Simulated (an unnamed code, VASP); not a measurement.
One calculation of Cu, two programs

```
Cu
1.0
     0.00000    1.78161    1.78161
     1.78161    0.00000    1.78161
     1.78161    1.78161    0.00000
Cu
1
Direct
  0.00000 0.00000 0.00000
```

Alike in both runs: functional PBEsol; k mesh 20 × 20 × 20; occupations gaussian, width 0.1 eV; no spin polarisation.

The unnamed code relaxed the structure, and its values are those at the end. VASP's run is a single point on that final structure, the one shown.

```csv
,VASP,unnamed code
version,VASP 6.6.1,unnamed code
potentials or method,"VASP PAW PBE potentials, release 64 (Cu)","scalar-relativistic, plane waves, PAW"
plane-wave cutoff (eV),600,420
valence electrons in the cell,11,19
```

The unnamed code gave:

| Property | Result |
| --- | --- |
| gap on the k mesh at the Fermi level (eV) | none |
| pressure (GPa) | 0.0 |

Task: Which values does VASP return?

Result: gap on the k mesh at the Fermi level (eV): none; pressure (GPa): 0.9.

VASP's potentials were made for PBE, not for PBEsol, and the unnamed code warns of the same on its side. A gap of «none» marks a metal or a gap that the smearing closes. The functional is the same, so the differences come from potentials, cutoffs and numerics. VASP's potentials hold 11 valence electrons a cell and the unnamed code's 19, so a difference there can come from the potentials and not from the codes.

Cost of the runs:

- unnamed code: 3.6 s of wall time on 4 threads of an Arm Neoverse V2, started by `dft run input.yaml --threads 4 --pin off --max-ram 12288MiB --backend cpu --events-out ev --progress --plain --runs-dir out`.

Each time is that of a single run on a shared host, so it is rough. The unnamed code's time covers its whole relaxation, of 4 steps. The unnamed code was a development build. These times show the scale of the cost.
